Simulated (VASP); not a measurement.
Runs of VASP 6.6.1 on SiC. The structure is that of space group F-43m (No. 216), or close to it. The cells are those of the table. 

```tsv
cell	gap on the mesh (eV)	pressure (GPa)
a = 2.982 Å, angles 60.0°, 2 atoms	1.26	(c)
a = 2.870 Å, angles 60.0°, 2 atoms	1.13	74.6
a = 3.097 Å, angles 60.0°, 2 atoms	1.37	(a)
a = 2.639 Å, angles 60.0°, 2 atoms	0.78	(b)
a = 2.703 Å, angles 60.0°, 2 atoms	0.89	186.9
```

Alike in all rows: task single point; level PBE; potentials or basis VASP PAW PBE potentials, release 64 (Si, C); no spin polarisation; k mesh 22 × 22 × 22; cutoff (eV) 600; smearing gaussian 0.02 eV.

**Question.** Fill in the values left out.

**Answer.** (a) -0.2; (b) 249.4; (c) 29.7.

Caveats: the cell stands under pressure (at least some runs); semilocal functionals underestimate gaps, and a narrow one can read as zero (at least some runs).

A k mesh can miss the band edges.

Run times: 5 timed runs behind this (PBE single point; inputs of 2 atoms) took 33 s to 3 min of wall time each (median 40 s), on one MPI rank of Intel Xeon 8481C. Launch command: `mpirun -np 1 vasp_std > vasp.out`. The hosts were shared with other jobs, which can slow a run.
